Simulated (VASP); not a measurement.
**AlN: single point with LDA**

AlN:

```
Al N
1.0
     3.06575    0.00000    0.00000
     0.00000    4.33563    0.00000
     0.00000    0.00000    3.07291
Al N
2 2
Direct
  0.00000 0.00017 0.00000
  0.50000 0.50017 0.50000
  0.00000 0.24983 0.50000
  0.50000 0.74983 0.00000
```

* Program: VASP 6.6.1
* Task: single point
* Functional: LDA
* Potentials or basis: VASP PAW LDA potentials, release 64 (Al, N)
* Cutoff: 600 eV
* k mesh: 8 × 6 × 8
* Occupations: gaussian, width 0.02 eV
* Spin: no spin polarisation

* Pressure: 1.0 GPa
* Band gap on the k mesh: 3.22 eV

Stress tensor (GPa, compression positive):
```
1.40 0.00 0.00
0.00 1.11 0.00
0.00 0.00 0.52
```

Levels at points of the mesh, in eV from the valence-band top:
| k point | band 5 | band 6 | band 7 | band 8 | band 9 | band 10 | band 11 | band 12 |
| --- | --- | --- | --- | --- | --- | --- | --- | --- |
| (0.00, 0.00, 0.00) | -1.81 | -0.02 | -0.01 | 0.00 | 3.22 | 4.40 | 8.51 | 12.49 |
| (0.50, 0.00, 0.00) | -2.54 | -2.54 | -0.56 | -0.56 | 7.78 | 7.78 | 9.28 | 9.28 |
| (0.00, 0.50, 0.00) | -1.03 | -1.03 | -1.00 | -1.00 | 6.00 | 6.00 | 10.19 | 10.19 |
| (0.50, 0.50, 0.00) | -0.51 | -0.51 | -0.49 | -0.49 | 7.43 | 7.43 | 9.89 | 9.89 |
| (0.00, 0.00, 0.50) | -2.55 | -2.55 | -0.54 | -0.54 | 7.79 | 7.79 | 9.31 | 9.31 |
| (0.50, 0.00, 0.50) | -1.82 | -1.82 | -1.82 | -1.82 | 3.22 | 3.22 | 8.53 | 8.53 |
| (0.00, 0.50, 0.50) | -0.49 | -0.49 | -0.49 | -0.49 | 7.45 | 7.45 | 9.89 | 9.89 |
| (0.50, 0.50, 0.50) | -3.56 | -3.56 | -2.79 | -2.79 | 6.00 | 6.00 | 11.35 | 11.35 |

It took 41 s on 1 thread of Intel Xeon 8481C (shared host), peak memory 0.19 GiB.

A k mesh can miss the band edges.
